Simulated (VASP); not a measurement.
# CdS (F-43m) in VASP: relaxation of cell and atoms with PBE+D3(BJ)

Aim: the relaxation of cell and atoms of CdS with PBE+D3(BJ).

Everything below comes from runs of VASP 6.6.1. Logs are shortened: lines on timing, memory, paths and dates and some standing lists are left out, and cuts for length are marked.

## (1) The cell of the first run

The structure is cubic, space group F-43m (No. 216). Conventional cell: a = 5.833 Å, b = 5.833 Å, c = 5.833 Å, α = 90.00°, β = 90.00°, γ = 90.00°. Cd (site symmetry -43m) has 4 S at 2.53 Å within 3.3 Å. Within 3.3 Å of S (site symmetry -43m) lie 4 Cd at 2.53 Å.

## (2) Relaxation of cell and atoms, PBE+D3(BJ)

INCAR

```
PREC     = Accurate       # precision mode
ENCUT    = 500            # plane-wave cutoff, eV
EDIFF    = 1E-7           # SCF threshold, eV
ISMEAR   = 0              # smearing method
SIGMA    = 0.02           # smearing width, eV
LREAL    = F              # projectors in reciprocal space
LASPH    = T              # aspherical terms in the spheres
NELM     = 120            # most SCF steps
ALGO     = Normal         # electronic algorithm
ISIF     = 3              # what is computed and relaxed
LWAVE    = F              # write WAVECAR
LCHARG   = F              # write CHGCAR
GGA      = PE             # functional
IVDW     = 12             # dispersion correction
IBRION   = 2              # ionic algorithm
NSW      = 100            # ionic steps
EDIFFG   = -0.002         # ionic threshold
GGA_COMPAT= F            
NELMIN   = 4
```

KPOINTS

```
regular mesh
0
Gamma
  8 8 8
```

POSCAR

```
CdS
1.0
    0.0000000000      2.9165000000      2.9165000000
    2.9165000000      0.0000000000      2.9165000000
    2.9165000000      2.9165000000      0.0000000000
Cd S
1 1
Direct
    0.0000000000      0.0000000000      0.0000000000
    0.2500000000      0.2500000000      0.2500000000
```

Potentials or basis: VASP PAW PBE potentials, release 64 (Cd, S).

On the command line:

```
$ cat potpaw_PBE.64/Cd/POTCAR potpaw_PBE.64/S/POTCAR > POTCAR
$ mpirun -np 1 vasp_std > vasp.out
```

OUTCAR:

```text
PREC = Accurate
   ENCUT = 500
   EDIFF = 1E-7
   ISMEAR = 0
   LREAL = F
   LASPH = T
   NELM = 120
   ISIF = 3
   GGA = PE
   IVDW = 12
   IBRION = 2
   NSW = 100
   EDIFFG = -0.002
   NELMIN = 4
 IVDW          = 12

 ion  position               nearest neighbor table
   1  0.000  0.000  0.000-   2 2.53   2 2.53   2 2.53   2 2.53
   2  0.250  0.250  0.250-   1 2.53   1 2.53   1 2.53   1 2.53

  LATTYP: Found a face centered cubic cell.
 ALAT       =     5.8330000000

  Lattice vectors:

 A1 = (   0.0000000000,   2.9165000000,   2.9165000000)
 A2 = (   2.9165000000,   0.0000000000,   2.9165000000)
 A3 = (   2.9165000000,   2.9165000000,   0.0000000000)

Analysis of symmetry for initial positions (statically):
=====================================================================
 Subroutine PRICEL returns:
 Original cell was already a primitive cell.

 Routine SETGRP: Setting up the symmetry group for a
 face centered cubic supercell.

 Subroutine GETGRP returns: Found 24 space group operations
 (whereof 24 operations were pure point group operations)
 out of a pool of 48 trial point group operations.

The static configuration has the point symmetry T_d .

Analysis of symmetry for dynamics (positions and initial velocities):
=====================================================================
 Subroutine PRICEL returns:
 Original cell was already a primitive cell.

 Routine SETGRP: Setting up the symmetry group for a
 face centered cubic supercell.

 Subroutine GETGRP returns: Found 24 space group operations
 (whereof 24 operations were pure point group operations)
 out of a pool of 48 trial point group operations.

The dynamic configuration has the point symmetry T_d .

 Subroutine INISYM returns: Found 24 space group operations
 (whereof 24 operations are pure point group operations),
 and found     1 'primitive' translations

----------------------------------------------------------------------------------------

                                     Primitive cell

  volume of cell :      49.6153

  direct lattice vectors                    reciprocal lattice vectors
     0.000000000  2.916500000  2.916500000    -0.171438368  0.171438368  0.171438368
     2.916500000  0.000000000  2.916500000     0.171438368 -0.171438368  0.171438368
     2.916500000  2.916500000  0.000000000     0.171438368  0.171438368 -0.171438368

  length of vectors
     4.124553855  4.124553855  4.124553855     0.296939964  0.296939964  0.296939964

  position of ions in fractional coordinates (direct lattice)
     0.000000000  0.000000000  0.000000000
     0.250000000  0.250000000  0.250000000

  ion indices of the primitive-cell ions
   primitive index   ion index
                 1           1
                 2           2

----------------------------------------------------------------------------------------

 KPOINTS: regular mesh

Automatic generation of k-mesh.
 Grid dimensions read from file:
 generate k-points for:    8    8    8

 Generating k-lattice:

  Cartesian coordinates                     Fractional coordinates (reciprocal lattice)
    -0.021429796  0.021429796  0.021429796     0.125000000  0.000000000  0.000000000
     0.021429796 -0.021429796  0.021429796     0.000000000  0.125000000  0.000000000
     0.021429796  0.021429796 -0.021429796     0.000000000  0.000000000  0.125000000

  Length of vectors
     0.037117495  0.037117495  0.037117495

  Shift w.r.t. Gamma in fractional coordinates (k-lattice)
     0.000000000  0.000000000  0.000000000

 Subroutine IBZKPT returns following result:
 ===========================================

 Found     29 irreducible k-points:

 Following reciprocal coordinates:
            Coordinates               Weight
  0.000000  0.000000  0.000000      1.000000
  0.125000  0.000000  0.000000      8.000000
  0.250000  0.000000  0.000000      8.000000
  0.375000  0.000000  0.000000      8.000000
  0.500000  0.000000  0.000000      4.000000
  0.125000  0.125000  0.000000      6.000000
[... 16 lines left out ...]
  0.500000  0.250000  0.125000     48.000000
 -0.375000  0.250000  0.125000     24.000000
 [... further k-points ...]
   k-points           NKPTS =     29   k-points in BZ     NKDIM =     29   number of bands    NBANDS=     13
   number of dos      NEDOS =    301   number of ions     NIONS =      2
   total plane-waves  NPLWV =  27000
   dimension x,y,z NGX =    30 NGY =   30 NGZ =   30
   dimension x,y,z NGXF=    60 NGYF=   60 NGZF=   60
   ions per type =               1   1
   NGX,Y,Z   is equivalent  to a cutoff of  12.09, 12.09, 12.09 a.u.
   NGXF,Y,Z  is equivalent  to a cutoff of  24.18, 24.18, 24.18 a.u.
 SYSTEM =  unknown system
   PREC   = accura    normal or accurate (medium, high low for compatibility)
   ISTART =      0    job   : 0-new  1-cont  2-samecut
   ICHARG =      2    charge: 1-file 2-atom 10-const
   ISPIN  =      1    spin polarized calculation?
   LNONCOLLINEAR =      F non collinear calculations
   LSORBIT =      F    spin-orbit coupling
   LASPH  =      T    aspherical Exc in radial PAW
   ENCUT  =  500.0 eV  36.75 Ry    6.06 a.u.   7.52  7.52  7.52*2*pi/ulx,y,z
   NELM   =    120;   NELMIN=  4; NELMDL= -5     # of ELM steps
   EDIFF  = 0.1E-06   stopping-criterion for ELM
   LREAL  =      F    real-space projection
   EDIFFG = -.2E-02   stopping-criterion for IOM
   NSW    =    100    number of steps for IOM
   IBRION =      2    ionic relax: 0-MD 1-quasi-New 2-CG
   NFREE  =      1    steps in history (QN), initial steepest desc. (CG)
   ISIF   =      3    stress and relaxation
   ISYM   =      2    0-nonsym 1-usesym 2-fastsym
   POTIM  = 0.5000    time-step for ionic-motion
   TEBEG  =    0.0;   TEEND  =   0.0 temperature during run
   PSTRESS=    0.0 pullay stress
   NELECT =      18.0000    total number of electrons
   NUPDOWN=      -1.0000    fix difference up-down
   EMIN   =  10.00;   EMAX   =-10.00  energy-range for DOS
   EFERMI =   0.00;   METHOD = LEGACY
   ISMEAR =     0;   SIGMA  =   0.02  broadening in eV -4-tet -1-fermi 0-gaus
   EFERMI_NEDOS =   21; number of points for ismear=-14 and -15
   IALGO  =     38    algorithm
   IMIX   =      4    mixing-type and parameters
     AMIX     =   0.40;   BMIX     =  1.00
     AMIX_MAG =   1.60;   BMIX_MAG =  1.00
  volume/ion in A,a.u.               =      24.81       167.41
  Fermi-wavevector in a.u.,A,eV,Ry     =   1.167599  2.206442 18.548649  1.363287
  Thomas-Fermi vector in A             =   2.304097
   LORBIT       =      0    0 simple, 1 ext, 2 COOP (PROOUT), +10 PAW based schemes
   GGA     = PE    functional components
   LHFCALC =     F    Hartree Fock is set to
   AEXX    =    0.0000 exact exchange contribution
   IVDW    =    12    specifies the selected vdW correction
   LEPSILON=     F    determine dielectric tensor
   LRPA    =     F    only Hartree local field effects (RPA)
 conjugate gradient relaxation of ions
 non-spin polarized calculation
 Gauss-broadening in eV      SIGMA  =   0.02
  energy-cutoff  :      500.00
  volume of cell :       49.62
 maximum number of plane-waves:      1283
   NGX = 15   NGY = 15   NGZ = 15

--------------------------------------- Ionic step        1  -------------------------------------------

 number of electron      18.0000003 magnetization

 Free energy of the ion-electron system (eV)
  ---------------------------------------------------
  ext. energy  EPLUGINS =         0.00000000
  ---------------------------------------------------
  free energy    TOTEN  =        -6.12118844 eV

  energy without entropy =       -6.12118844  energy(sigma->0) =       -6.12118844

------------------------ aborting loop because EDIFF is reached ----------------------------------------

 Edisp (eV)   -0.61331

 E8    (eV) :    -0.2499

  FORCE on cell =-STRESS in cart. coord.  units (eV):
  Direction    XX          YY          ZZ          XY          YZ          ZX
  --------------------------------------------------------------------------------------
  -------------------------------------------------------------------------------------
  Total       0.30037     0.30037     0.30037     0.00000    -0.00000    -0.00000
  in kB       9.69960     9.69960     9.69960     0.00000    -0.00000    -0.00000
  external pressure =        9.70 kB  Pullay stress =        0.00 kB
[... 141 lines left out ...]
  energy  without entropy=       -6.7368211627  energy(sigma->0) =       -6.73682116

--------------------------------------- Ionic step        5  -------------------------------------------

 number of electron      17.9999995 magnetization

 Free energy of the ion-electron system (eV)
  ---------------------------------------------------
  ext. energy  EPLUGINS =         0.00000000
  ---------------------------------------------------
  free energy    TOTEN  =        -6.13429748 eV

  energy without entropy =       -6.13429748  energy(sigma->0) =       -6.13429748

 E-fermi :   1.3239     XC(G=0):  -9.0762

 val. band max:        1.1810263408   @ k =   0.0000   0.0000   0.0000
 cond. band min:       2.2960747386   @ k =   0.0000   0.0000   0.0000
 fundamental gap:      1.1150483979
 Fermi energy:         1.3239387795

 k-point     1 :       0.0000    0.0000    0.0000
  band No.  band energies     occupation
      1     -11.0936      2.00000
      2      -6.4914      2.00000
      3      -6.4914      2.00000
      4      -6.4914      2.00000
      5      -6.0327      2.00000
      6      -6.0327      2.00000
      7       1.1810      2.00000
      8       1.1810      2.00000
      9       1.1810      2.00000
     10       2.2961      0.00000
     11       7.7304      0.00000
     12       7.7304      0.00000
     13       7.7304      0.00000
[... 353 lines left out ...]
 k-point    24 :      -0.3750    0.2500    0.1250
  band No.  band energies     occupation
      1     -10.6203      2.00000
      2      -6.3336      2.00000
      3      -6.2975      2.00000
      4      -6.0566      2.00000
      5      -6.0069      2.00000
      6      -5.5570      2.00000
      7      -2.8471      2.00000
      8      -0.7045      2.00000
      9      -0.0031      2.00000
     10       5.5187      0.00000
     11       7.0142      0.00000
     12       8.3828      0.00000
     13       9.5273      0.00000

 [... further k-points ...]

------------------------ aborting loop because EDIFF is reached ----------------------------------------

 Edisp (eV)   -0.60252

 E8    (eV) :    -0.2454

  FORCE on cell =-STRESS in cart. coord.  units (eV):
  Direction    XX          YY          ZZ          XY          YZ          ZX
  --------------------------------------------------------------------------------------
  -------------------------------------------------------------------------------------
  Total       0.00065     0.00065     0.00065    -0.00000     0.00000     0.00000
  in kB       0.02073     0.02073     0.02073    -0.00000     0.00000     0.00000
  external pressure =        0.02 kB  Pullay stress =        0.00 kB
[... 17 lines left out ...]
  FREE ENERGIE OF THE ION-ELECTRON SYSTEM (eV)
  ---------------------------------------------------
  free  energy   TOTEN  =        -6.7368219499 eV

  energy  without entropy=       -6.7368219499  energy(sigma->0) =       -6.73682195

 reached required accuracy - stopping structural energy minimisation
```

Run time: 52 s. Hardware: 1 thread of Intel Xeon 8481C, shared host; peak memory 0.19 GiB.

What came out:

- Free energy: -6.7368 eV
- Relaxed volume: 25.20 Å³/atom
- Relaxed cell: a = 4.146 Å, b = 4.146 Å, c = 4.146 Å, α = 60.00°, β = 60.00°, γ = 60.00°
- Space group after relaxing (to 0.1 Å): F-43m (No. 216)
- Energy gained by relaxing: 1.2 meV/atom
- Ionic steps: 5
- Pressure after relaxing: 0.0 GPa
- Band gap on the k mesh: 1.12 eV
- Dispersion energy per atom: -0.301 eV

Step by step:
| step | energy change (eV) | largest force (eV/Å) | pressure (GPa) | volume (Å³) |
| --- | --- | --- | --- | --- |
| 1 | 0.0000 | 0.0000 | 0.97 | 49.62 |
| 2 | -0.0020 | 0.0000 | -0.35 | 50.70 |
| 3 | -0.0023 | 0.0000 | 0.02 | 50.40 |
| 4 | -0.0023 | 0.0000 | -0.01 | 50.42 |
| 5 | -0.0023 | 0.0000 | 0.00 | 50.40 |

Final structure:
```
CELL_PARAMETERS angstrom
0.00000 2.93180 2.93180
2.93180 0.00000 2.93180
2.93180 2.93180 0.00000
ATOMIC_POSITIONS crystal
Cd 0.00000 0.00000 0.00000
S 0.25000 0.25000 0.25000
```
